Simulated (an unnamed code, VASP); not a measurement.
**Two plane-wave programs on Al2Cu**

```
Al Cu
1.0
    -2.02736    2.12873    2.86699
     2.02736   -2.12873    2.86699
     2.02736    2.12873   -2.86699
Al Cu
2 1
Direct
  0.75000 0.25000 0.50000
  0.25000 0.75000 0.50000
  0.50000 0.50000 0.00000
```

Change from the starting cell: strain +0.0500 x Voigt [0, 1, 0, 0, 0, 0], atoms carried along.

Alike in both runs: task single point; functional r2SCAN; k mesh 16 × 16 × 16; occupations gaussian, width 0.15 eV; no spin polarisation.

```csv
,VASP,unnamed code
version,VASP 6.6.1,unnamed code
potentials or method,"VASP PAW PBE potentials, release 64 (Al, Cu)","scalar-relativistic, plane waves, PAW"
plane-wave cutoff (eV),520,500
valence electrons in the cell,17,25
```

```csv
,VASP,unnamed code,unnamed code less VASP
gap on the k mesh at the Fermi level (eV),none,none,-
pressure (GPa),-4.5,-4.5,+0.07
"traceless stress, the component that is largest in VASP (GPa)",-4.95,-4.96,-0.011
rms of the force components (eV/Å),0.084,0.084,+0.0002
```

VASP's potentials were made for PBE, not for r2SCAN. Atom by atom the forces differ by 0.000 eV/Å (rms over components). A gap of «none» marks a metal or a gap that the smearing closes. The functional is the same, so the differences come from potentials, cutoffs and numerics. VASP's potentials hold 17 valence electrons a cell and the unnamed code's 25, so a difference there can come from the potentials and not from the codes.

How long it took:

|  | VASP | unnamed code |
| --- | --- | --- |
| wall time | not given | 44 s |
| run on | 1 core | 1 thread |
| processor | Intel Xeon 6975P-C (Granite Rapids) | Intel Xeon at 2.7 GHz |
| launch command | `mpirun -np 1 vasp_std > vasp.out` | `dft run input.yaml --threads 1 --pin off --max-ram 2560MiB --backend cpu --events-out ev --progress --plain --runs-dir out` |

Each run was timed once on a shared host, so it is rough. A time includes anything else that the run computed. The unnamed code was a development build.
